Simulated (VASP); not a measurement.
Write the native input for VASP 6.6.1 that does the following.

* Task: single point
* Functional: HSE06
* Potentials or basis: VASP PAW PBE potentials, release 64 (In_d, As)
* Cutoff: 400 eV
* k mesh: 4 × 4 × 4
* Occupations: gaussian, width 0.1 eV
* Spin: no spin polarisation
* Dipole correction: no
* Grid for exact exchange (PRECFOCK): Normal
* Further INCAR settings: ALGO = Normal; EDIFF = 1e-06; NBANDS = 16
* Share of exact exchange: 0.25
* Screening parameter: 0.2079 1/Å

The system is InAs.

```
In As
1.0
     0.00000    3.04389    3.04389
     3.04389    0.00000    3.04389
     3.04389    3.04389    0.00000
In As
1 1
Direct
  0.00000 0.00000 0.00000
  0.25000 0.25000 0.25000
```

These files were run (other wordings do the same):

POSCAR

```
InAs
1.0
    0.0000000000      3.0438898052      3.0438898052
    3.0438898052      0.0000000000      3.0438898052
    3.0438898052      3.0438898052      0.0000000000
In As
1 1
Direct
    0.0000000000      0.0000000000      0.0000000000
    0.2500000000      0.2500000000      0.2500000000
```

INCAR.step1

```
SYSTEM = InAs
ALGO     = Normal         ! electronic algorithm
EDIFF    = 1E-5           ! SCF threshold, eV
ENCUT    = 400            ! plane-wave cutoff, eV
GGA      = PE             ! functional
GGA_COMPAT= .FALSE.      
ISIF     = 2              ! what is computed and relaxed
ISMEAR   = 0              ! smearing method
LASPH    = .TRUE.         ! aspherical terms in the spheres
LREAL    = .FALSE.        ! projectors in reciprocal space
LWAVE    = .TRUE.         ! write WAVECAR
NBANDS   = 16             ! bands
NELM     = 120            ! most SCF steps
PREC     = Accurate       ! precision mode
SIGMA    = 0.1            ! smearing width, eV
```

INCAR.step2

```
SYSTEM = InAs
ALGO     = Normal         ! electronic algorithm
EDIFF    = 1E-6           ! SCF threshold, eV
ENCUT    = 400            ! plane-wave cutoff, eV
GGA      = PE             ! functional
GGA_COMPAT= .FALSE.      
HFSCREEN = 0.2079         ! screening, 1/A
ISIF     = 2              ! what is computed and relaxed
ISMEAR   = 0              ! smearing method
ISTART   = 1            
LASPH    = .TRUE.         ! aspherical terms in the spheres
LCHARG   = .TRUE.         ! write CHGCAR
LELF     = .TRUE.         ! ELF
LHFCALC  = .TRUE.         ! exact exchange
LREAL    = .FALSE.        ! projectors in reciprocal space
LVHAR    = .TRUE.       
LWAVE    = .FALSE.        ! write WAVECAR
NBANDS   = 16             ! bands
NELM     = 120            ! most SCF steps
PREC     = Accurate       ! precision mode
PRECFOCK = Normal       
SIGMA    = 0.1            ! smearing width, eV
```

KPOINTS

```
k-points
0
G
  4 4 4
  0 0 0
```

Potentials or basis: VASP PAW PBE potentials, release 64 (In_d, As).

Run with:

```sh
$ cat potpaw_PBE.64/In_d/POTCAR potpaw_PBE.64/As/POTCAR > POTCAR
$ cp INCAR.step1 INCAR
$ mpirun -np 1 vasp_std > vasp.out
$ cp INCAR.step2 INCAR
$ mpirun -np 1 vasp_std > vasp.out
```

Results of the run:

```
Pressure               : 0.5 GPa
Band gap on the k mesh : 0.46 eV
```

Caveat: the k points lie up to 0.45 Å⁻¹ apart; the PAW data sets were made with another functional, which shifts forces and pressure a little; spin-orbit coupling is left out, which moves the levels of the heavy elements.

Wall time 8.5 min on 1 thread of Intel Xeon 8481C (shared host), peak memory 0.26 GiB.
